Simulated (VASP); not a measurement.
# Si (Pnna) in VASP: a series of runs, part 2 of 2

VASP 6.6.1.

## 3. Single point, r2SCAN (atoms displaced along a vibrational mode)

Contents of POSCAR:

```
Si
1.0
   -3.8319083593      0.0000000000      0.0000000000
    0.0000000000      0.0000000000     -6.3418199252
    0.0000000000     -6.6370599682      0.0000000000
Si
8
Direct
    0.4869516713      0.9369091215      0.1666666667
    1.0130483287      0.9369091215      0.6666666667
   -0.0130483287      0.4369091215      0.3333333333
    0.5130483287      0.4369091215      0.8333333333
    0.5130483287      0.5630908785      0.1666666667
    0.9869516713      0.5630908785      0.6666666667
    0.0130483287      0.0630908785      0.3333333333
    0.4869516713      0.0630908785      0.8333333333
```

Contents of INCAR.step1:

```
  PREC = Accurate
  ENCUT = 550
  ISMEAR = 0
  SIGMA = 0.05
  LREAL = False
  LASPH = True
  NELM = 120
  NBANDS = 26
  GGA = PE
  ALGO = Normal
  EDIFF = 1E-5
  LWAVE = True
  LCHARG = False
  GGA_COMPAT = False
```

Contents of INCAR.step2:

```
  PREC = Accurate
  ENCUT = 550
  EDIFF = 1E-6
  ISMEAR = 0
  SIGMA = 0.05
  LREAL = False
  LASPH = True
  NELM = 120
  ALGO = Normal
  ISIF = 2
  LWAVE = False
  LCHARG = False
  METAGGA = R2SCAN
  LMIXTAU = True
  NBANDS = 26
  ISTART = 1
  GGA_COMPAT = False
```

Contents of KPOINTS:

```
Automatic mesh
0
Gamma
  8 4 4
```

Potentials or basis: VASP PAW PBE potentials, release 64 (Si).

The run is started by

```bash
> cat potpaw_PBE.64/Si/POTCAR > POTCAR
> cp INCAR.step1 INCAR
> mpirun -np 1 vasp_std > vasp.out
> cp INCAR.step2 INCAR
> mpirun -np 1 vasp_std > vasp.out
```

OUTCAR:

```text
PREC = Accurate
   ENCUT = 550
   EDIFF = 1E-6
   ISMEAR = 0
   LREAL = False
   LASPH = True
   NELM = 120
   ISIF = 2
   METAGGA = R2SCAN
   ISTART = 1

 ion  position               nearest neighbor table
   1  0.487  0.937  0.167-   7 2.27   8 2.35   5 2.37   7 2.43
   2  0.013  0.937  0.667-   8 2.27   7 2.35   6 2.37   8 2.43
   3  0.987  0.437  0.333-   5 2.27   6 2.35   7 2.37   5 2.43
   4  0.513  0.437  0.833-   6 2.27   5 2.35   8 2.37   6 2.43
[... 916 lines left out ...]
  Total        0.5532430      0.2844798     -0.2073597      0.0000000      0.0000000      0.0000000
  in kB        5.4956838      2.8259030     -2.0598238      0.0000000      0.0000000      0.0000000
  external PRESSURE =       2.0872543 kB  Pullay stress =       0.0000000 kB

 VOLUME and BASIS-vectors are now :
 -----------------------------------------------------------------------------
  energy-cutoff  :      550.00
  volume of cell :      161.29
      direct lattice vectors                 reciprocal lattice vectors
    -3.831908359  0.000000000  0.000000000    -0.260966575  0.000000000  0.000000000
     0.000000000  0.000000000 -6.341819925     0.000000000  0.000000000 -0.157683443
     0.000000000 -6.637059968  0.000000000     0.000000000 -0.150669122  0.000000000

 POSITION                                       TOTAL-FORCE (eV/Angst)
 -----------------------------------------------------------------------------------
     -1.86595     -1.10618     -5.94171        -1.232311      0.125367      0.095366
     -0.05000     -4.42471     -5.94171         1.232311      0.125367      0.095366
     -3.78191     -2.21235     -2.77080        -1.232311     -0.125367      0.095366
     -1.96595     -5.53088     -2.77080         1.232311     -0.125367      0.095366
     -1.96595     -1.10618     -3.57102         1.232311      0.125367     -0.095366
     -3.78191     -4.42471     -3.57102        -1.232311      0.125367     -0.095366
     -0.05000     -2.21235     -0.40011         1.232311     -0.125367     -0.095366
     -1.86595     -5.53088     -0.40011        -1.232311     -0.125367     -0.095366
 -----------------------------------------------------------------------------------
    total drift:                                0.000000      0.000000      0.000000

  FREE ENERGIE OF THE ION-ELECTRON SYSTEM (eV)
  ---------------------------------------------------
  free  energy   TOTEN  =       -69.8493009486 eV

  energy  without entropy=      -69.8493009486  energy(sigma->0) =      -69.84930095
```

OSZICAR.step1:

```text
N       E                     dE             d eps       ncg     rms          rms(c)
DAV:   1     0.710516858820E+02    0.71052E+02   -0.12492E+04  2340   0.106E+03
DAV:   2    -0.382497985778E+02   -0.10930E+03   -0.10078E+03  3000   0.153E+02
DAV:   3    -0.436996275307E+02   -0.54498E+01   -0.53484E+01  3078   0.310E+01
DAV:   4    -0.437927795151E+02   -0.93152E-01   -0.92917E-01  2928   0.508E+00
DAV:   5    -0.437948041779E+02   -0.20247E-02   -0.20233E-02  2966   0.716E-01    0.973E+00
DAV:   6    -0.432874005263E+02    0.50740E+00   -0.24419E-01  2630   0.192E+00    0.593E+00
DAV:   7    -0.430568001322E+02    0.23060E+00   -0.52171E-01  2636   0.290E+00    0.369E-01
DAV:   8    -0.430610608503E+02   -0.42607E-02   -0.37358E-02  2686   0.858E-01    0.184E-01
DAV:   9    -0.430618983099E+02   -0.83746E-03   -0.15702E-03  3096   0.196E-01    0.132E-01
DAV:  10    -0.430622029213E+02   -0.30461E-03   -0.37560E-04  2480   0.811E-02    0.341E-02
DAV:  11    -0.430622459221E+02   -0.43001E-04   -0.66459E-05  2758   0.369E-02    0.216E-02
DAV:  12    -0.430622501035E+02   -0.41814E-05   -0.48144E-06  1662   0.109E-02
   1 F= -.43062250E+02 E0= -.43062250E+02  d E =-.106814E-08
```

It took 16 min on 1 thread of Oxide Virtual Turin-like, shared host; peak memory 0.33 GiB.

What came out:

| Property | Result |
| --- | --- |
| Free energy | -69.8493 eV |
| Pressure | 0.2 GPa |
| Largest force | 1.242 eV/Å |
| Band gap on the k mesh | 0.55 eV |

Forces in eV/Å, atoms in the order of the input:
```
Si  -1.232  0.125  0.095
Si   1.232  0.125  0.095
Si  -1.232 -0.125  0.095
Si   1.232 -0.125  0.095
Si   1.232  0.125 -0.095
Si  -1.232  0.125 -0.095
Si   1.232 -0.125 -0.095
Si  -1.232 -0.125 -0.095
```

Stress tensor (GPa, compression positive):
```
 0.55  0.00  0.00
 0.00  0.28  0.00
 0.00  0.00 -0.21
```

Levels at points of the mesh, in eV from the valence-band top:
| k point | band 12 | band 13 | band 14 | band 15 | band 16 | band 17 | band 18 | band 19 | band 20 | band 21 |
| --- | --- | --- | --- | --- | --- | --- | --- | --- | --- | --- |
| (0.00, 0.00, 0.00) | -1.58 | -1.41 | -0.32 | -0.02 | 0.00 | 0.55 | 1.33 | 1.96 | 2.13 | 2.39 |
| (0.50, 0.00, 0.00) | -4.57 | -2.98 | -2.98 | -2.70 | -2.70 | 1.50 | 1.50 | 4.05 | 4.05 | 4.49 |
| (0.00, 0.50, 0.00) | -2.55 | -0.98 | -0.98 | -0.94 | -0.94 | 1.10 | 1.10 | 1.81 | 1.81 | 2.10 |
| (0.50, 0.50, 0.00) | -4.00 | -2.44 | -2.44 | -2.36 | -2.36 | 1.88 | 1.88 | 2.21 | 2.21 | 4.16 |
| (0.00, 0.00, 0.50) | -2.55 | -1.59 | -1.59 | -0.81 | -0.81 | 1.19 | 1.19 | 2.92 | 2.92 | 3.29 |
| (0.50, 0.00, 0.50) | -3.25 | -3.12 | -3.12 | -1.59 | -1.59 | 0.63 | 0.63 | 2.63 | 2.63 | 3.19 |
| (0.00, 0.50, 0.50) | -3.10 | -1.89 | -1.89 | -1.89 | -1.89 | 1.70 | 1.70 | 1.70 | 1.70 | 3.80 |
| (0.50, 0.50, 0.50) | -2.62 | -2.58 | -2.58 | -2.48 | -2.48 | 1.12 | 1.12 | 1.14 | 1.14 | 1.71 |

Caveat: the cell differs from its parent crystal (atoms displaced along a vibrational mode); the PAW data sets were made with another functional, which shifts forces and pressure a little.
